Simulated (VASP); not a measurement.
N:

```
CELL_PARAMETERS angstrom
3.57926 0.00000 0.00000
-1.78963 3.09973 0.00000
0.00000 0.00000 7.64099
ATOMIC_POSITIONS crystal
N 0.33333 0.66667 0.32158
N 0.33333 0.66667 0.17842
N 0.66667 0.33333 0.82158
N 0.66667 0.33333 0.67842
```

Base run:

* Program: VASP 6.6.1
* Functional: PBE
* Potentials or basis: VASP PAW PBE potentials, release 64 (N)
* Cutoff: 520 eV
* k mesh: 12 × 12 × 4
* Occupations: fermi-dirac, width 0.02 eV
* Spin: no spin polarisation

Its results: band gap on the k mesh 7.03 eV (least direct gap 7.08 eV); pressure 4.9 GPa; largest force 3.129 eV/Å.

Question: The run is repeated on the same cell with these changes: functional from PBE to r2SCAN; dispersion from none to rVV10. What comes out?

Answer: Band gap on the k mesh 7.67 eV (least direct gap 7.72 eV); pressure 2.8 GPa; largest force 2.306 eV/Å.

Several settings changed at once.

Caveats: the standard files for N, O and F lose accuracy on very short bonds; the stress differs along the axes, from 1 to 13 GPa (at least some runs); this functional lacks dispersion, which holds the molecules together, so the pressure and a relaxed volume are unreliable (at least some runs); forces of over 1 eV/Å act on the atoms, so gaps and moduli don't describe the material at rest (at least some runs); the stress differs along the axes, from -0 to 9 GPa (at least some runs); the PAW data sets were made with another functional, which shifts forces and pressure a little (at least some runs).

A k mesh can miss the band edges.

Of two timed runs behind this (inputs of 4 atoms), the shorter took 36 s of wall time and the longer 3 min, on one MPI rank of Intel Xeon 6975P-C (Granite Rapids). Among them: PBE single point, 36 s. Launch command: `mpirun -np 1 vasp_std > vasp.out`. The hosts were shared with other jobs.
